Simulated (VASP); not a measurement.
BP:

```xyz
2
Lattice="0.0000 2.2683 2.2683 2.2683 0.0000 2.2683 2.2683 2.2683 0.0000" Properties=species:S:1:pos:R:3 pbc="T T T"
B     0.0000    0.0000    0.0000
P     1.1342    1.1342    1.1342
```

Program: VASP 6.6.1. Alike in all runs: task single point; no spin polarisation; cell as given; smearing gaussian 0.01 eV.

Question: Order these runs on this cell by their pressure, lowest first.
A. level HSE06; potentials or basis VASP PAW PBE potentials, release 64 (B, P); k mesh 6 × 6 × 6; cutoff (eV) 420; grid for exact exchange (PRECFOCK) Normal; share of exact exchange 0.25; screening parameter 0.2079 1/Å
B. level PBE; potentials or basis VASP PAW PBE potentials, release 64 (B, P); k mesh 6 × 6 × 6; cutoff (eV) 500
C. level LDA; potentials or basis VASP PAW LDA potentials, release 64 (B, P); k mesh 4 × 4 × 4; cutoff (eV) 500

Answer: C (-4.1 GPa), A (-1.8 GPa), B (1.2 GPa).

Caveats: some runs use coarse meshes; the PAW data sets were made with another functional, which shifts forces and pressure a little (at least some runs).

Timing: 3 timed runs behind this (inputs of 2 atoms) took 2.6 s to 8.4 min of wall time each, on one MPI rank of Intel Xeon (Emerald Rapids) or Intel Xeon 8481C. The hosts were shared with other jobs.
